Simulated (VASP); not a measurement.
Runs of VASP 6.6.1 on SiO2. The structure is that of space group P4_2/mnm (No. 136), or close to it. The cells are those of the table. 

| cell | gap on the mesh (eV) | pressure (GPa) | largest force (eV/Å) |
| --- | --- | --- | --- |
| a = 4.132, b = 4.132, c = 2.724 Å, 6 atoms | 5.46 | -0.5 | 0.24 |
| a = 4.327, b = 4.327, c = 2.484 Å, 6 atoms | 5.76 | 8.5 | 0.50 |
| a = 4.047, b = 4.047, c = 2.840 Å, 6 atoms | (a) | (b) | 0.50 |
| a = 4.274, b = 4.274, c = 2.545 Å, 6 atoms | 5.76 | 5.3 | 0.28 |
| a = 4.088, b = 4.088, c = 2.782 Å, 6 atoms | 5.32 | -1.4 | 0.38 |
| a = 4.225, b = 4.225, c = 2.606 Å, 6 atoms | 5.70 | 2.7 | 0.09 |
| a = 4.177, b = 4.177, c = 2.665 Å, 6 atoms | (c) | 0.8 | 0.09 |

Alike in all rows: task single point; level PBEsol+D3(BJ); potentials or basis VASP PAW PBE potentials, release 64 (Si, O); no spin polarisation; k mesh 5 × 5 × 7; cutoff (eV) 600; smearing gaussian 0.05 eV.

Question: Estimate the missing entries.

Answer: (a) 5.19; (b) -1.8; (c) 5.59.

Caveats: three body term missing; the PAW data sets were made with another functional, which shifts forces and pressure a little; the stress differs along the axes, from -9 to 4 GPa (at least some runs); the stress differs along the axes, from -11 to 48 GPa (at least some runs); the stress differs along the axes, from -27 to 11 GPa (at least some runs); the stress differs along the axes, from -7 to 31 GPa (at least some runs); the stress differs along the axes, from -19 to 7 GPa (at least some runs).

Cost: 7 timed runs behind this (PBEsol+D3(BJ) single point; inputs of 6 atoms) took 13 to 15 s of wall time each (median 14 s), on one MPI rank of Intel Xeon Platinum 8488C (Sapphire Rapids). Launch command: `mpirun -np 1 vasp_std > vasp.out`. The hosts were shared with other jobs, which can slow a run.
